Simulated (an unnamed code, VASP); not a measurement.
**CdO in VASP and in the unnamed code**

POSCAR

```
CdO
1.0
    0.0000000000      2.3530040401      2.3530040401
    2.3530040401      0.0000000000      2.3530040401
    2.3530040401      2.3530040401      0.0000000000
Cd O
1 1
Direct
    0.0000000000      0.0000000000      0.0000000000
    0.5000000000      0.5000000000      0.5000000000
```

Contents of INCAR.step1:

```
ALGO = Normal
EDIFF = 1E-5
ENCUT = 770
GGA = PE
GGA_COMPAT = False
ISMEAR = -1
LASPH = True
LCHARG = False
LREAL = False
LWAVE = True
NBANDS = 20
NELM = 120
PREC = Accurate
SIGMA = 0.02
```

INCAR.step2

```
ALGO = Normal
EDIFF = 1E-6
ENCUT = 770
GGA_COMPAT = False
ISIF = 2
ISMEAR = -1
ISTART = 1
LASPH = True
LCHARG = False
LMIXTAU = True
LREAL = False
LWAVE = False
METAGGA = R2SCAN
NBANDS = 20
NELM = 120
PREC = Accurate
SIGMA = 0.02
```

Contents of KPOINTS:

```
k-points
0
Gamma
  3 3 3
```

Input for the unnamed code:

```yaml
crystal:
  lattice:
    - [0.0, 2.3530040401, 2.3530040401]
    - [2.3530040401, 0.0, 2.3530040401]
    - [2.3530040401, 2.3530040401, 0.0]
  atoms:
    - { symbol: Cd, position: [0.0, 0.0, 0.0] }
    - { symbol: O, position: [0.5, 0.5, 0.5] }
kpoints:
  mp_grid: { grid: [3, 3, 3] }
hamiltonian:
  xc: r2scan
scf:
  occupations: { method: fermi_dirac, width: 0.02 }
  n_extra_bands: 4
output:
  forces: true
  stress: true
  eigenvalues: true
```

Alike in both runs: task single point; functional r2SCAN; k mesh 3 × 3 × 3; occupations fermi-dirac, width 0.02 eV; no spin polarisation.

|  | VASP | unnamed code |
| --- | --- | --- |
| version | VASP 6.6.1 | unnamed code |
| potentials or method | VASP PAW PBE potentials, release 64 (Cd_sv_GW, O) | plane waves |
| plane-wave cutoff (eV) | 770 | 500 |
| valence electrons in the cell | 26 | 26 |

VASP gave:

```
pressure (GPa) : -0.2
```

Question: Estimate the unnamed code's values.

Answer: Pressure (GPa): 0.2.

VASP's potentials were made for PBE, not for r2SCAN. The functional is the same, so the differences come from potentials, cutoffs and numerics.

The k mesh is coarse, so the values compare programs but aren't converged.

Cost of the runs:

- unnamed code: 0.52 s of wall time on 4 threads of an Arm Neoverse V1, started by `dft run input.yaml --threads 4 --pin off --max-ram 3686MiB --backend cpu --events-out ev --progress --plain --runs-dir out`.

Each time is that of a single run on a host shared with other jobs, which can slow it. A run may also have computed things that aren't shown. The unnamed code was a development build.
